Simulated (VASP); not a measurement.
A run of VASP 6.6.1 is set up as follows.

INCAR

```
SYSTEM = HfC
PREC     = Accurate       ! precision mode
ENCUT    = 660            ! plane-wave cutoff, eV
EDIFF    = 1E-8           ! SCF threshold, eV
ISMEAR   = 0              ! smearing method
SIGMA    = 0.15           ! smearing width, eV
LREAL    = .FALSE.        ! projectors in reciprocal space
LASPH    = .TRUE.         ! aspherical terms in the spheres
NELM     = 120            ! most SCF steps
ALGO     = Normal         ! electronic algorithm
ISIF     = 3              ! what is computed and relaxed
LWAVE    = .FALSE.        ! write WAVECAR
LCHARG   = .FALSE.        ! write CHGCAR
METAGGA  = R2SCAN         ! meta-GGA
LMIXTAU  = .TRUE.       
IVDW     = 12             ! dispersion correction
VDW_S6   = 1.0          
VDW_S8   = 0.78981345   
VDW_A1   = 0.49484001   
VDW_A2   = 5.73083694   
NBANDS   = 14             ! bands
IBRION   = 6              ! ionic algorithm
NFREE    = 2            
POTIM    = 0.015          ! step
NSW      = 1              ! ionic steps
GGA_COMPAT= .FALSE.
```

The input KPOINTS:

```
regular mesh
0
G
  7 7 7
  0 0 0
```

POSCAR

```
HfC
1.0
    0.0000000000      2.3250000000      2.3250000000
    2.3250000000      0.0000000000      2.3250000000
    2.3250000000      2.3250000000      0.0000000000
Hf C
1 1
Direct
    0.5000000000      0.5000000000      0.5000000000
    0.0000000000      0.0000000000      0.0000000000
```

Potentials or basis: VASP PAW PBE potentials, release 64 (Hf_pv, C).

Run with:

```sh
$ cat potpaw_PBE.64/Hf_pv/POTCAR potpaw_PBE.64/C/POTCAR > POTCAR
$ mpirun -np 1 vasp_std > vasp.out
```

(1) Predict the elastic constants C11, C12, C44.

(2) Estimate the Voigt bulk modulus.

(3) Predict the dispersion energy per atom.

(4) What does it give for the highest phonon frequency at Γ?

Answers

(1) 482, 116, 181 GPa.

(2) 238 GPa.

(3) -0.170 eV.

(4) 450 cm⁻¹.

Note on the elastic constants: the cell is under a tension of 4.8 GPa (a pressure of −4.8 GPa), the mean of the first three numbers on OUTCAR's first "in kB" line. By convention, VASP's IBRION = 6 tables give the curvature of the energy in logarithmic strain, while the moduli and stability follow from the slopes of stress against strain. In a stressed cell the two differ by the pressure in the nine constants of the upper-left block (C11, C12, …, C33). So 4.8 GPa was taken from those nine, and the others, such as C44, are unchanged. That makes C11 482 GPa in place of 487, and the Voigt bulk modulus 238 GPa in place of 243.

Caveat: the cell is under stress, which shifts elastic constants; the PAW data sets were made with another functional, which shifts forces and pressure a little.

Run time: the r2SCAN+D3(BJ) elastic-constant run behind this (2 atoms in its input) took 13 min of wall time on one MPI rank of Intel Xeon 6975P-C (Granite Rapids). The host was shared with other jobs.
